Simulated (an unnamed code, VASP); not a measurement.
Two plane-wave programs on LiF

File INCAR:

```
ALGO     = Normal         # electronic algorithm
EDIFF    = 1E-6           # SCF threshold, eV
ENCUT    = 750            # plane-wave cutoff, eV
GGA      = PS             # functional
GGA_COMPAT= False        
ISIF     = 2              # what is computed and relaxed
ISMEAR   = 0              # smearing method
LASPH    = True           # aspherical terms in the spheres
LCHARG   = True           # write CHGCAR
LELF     = True           # ELF
LREAL    = False          # projectors in reciprocal space
LVHAR    = True         
LWAVE    = False          # write WAVECAR
NBANDS   = 12             # bands
NELM     = 120            # most SCF steps
PREC     = Accurate       # precision mode
SIGMA    = 0.1            # smearing width, eV
```

File KPOINTS:

```
k-points
0
Gamma
  6 6 6
```

Contents of POSCAR:

```
LiF
1.0
    0.0000000000      2.3420185379      2.3420185379
    2.3420185379      0.0000000000      2.3420185379
    2.3420185379      2.3420185379      0.0000000000
Li F
1 1
Direct
    0.0000000000      0.0000000000      0.0000000000
    0.5000000000      0.5000000000      0.5000000000
```

Input for the unnamed code:

```yaml
crystal:
  lattice:
    - [0.0, 2.3420185379, 2.3420185379]
    - [2.3420185379, 0.0, 2.3420185379]
    - [2.3420185379, 2.3420185379, 0.0]
  atoms:
    - { symbol: Li, position: [0.0, 0.0, 0.0] }
    - { symbol: F, position: [0.5, 0.5, 0.5] }
basis:
  ecutwfc: 420
kpoints:
  mp_grid: { grid: [6, 6, 6] }
hamiltonian:
  xc: pbesol
scf:
  occupations: { method: gaussian, width: 0.1 }
output:
  forces: true
  stress: true
  eigenvalues: true
```

Alike in both runs: task single point; functional PBEsol; k mesh 6 × 6 × 6; occupations gaussian, width 0.1 eV; no spin polarisation.

```csv
,VASP,unnamed code
version,VASP 6.6.1,unnamed code
potentials or method,"VASP PAW PBE potentials, release 64 (Li_sv, F), cutoff 750 eV","scalar-relativistic, plane waves, PAW"
valence electrons in the cell,10,10
```

```tsv
	VASP	unnamed code	unnamed code less VASP
gap on the k mesh at the Fermi level (eV)	5.92	5.93	+0.005
least direct gap on the mesh (eV)	5.92	5.93	+0.005
pressure (GPa)	-13.1	-12.8	+0.32
```

VASP's potentials were made for PBE, not for PBEsol. With one functional, cell and mesh, what is left measures potentials, basis and numerics.
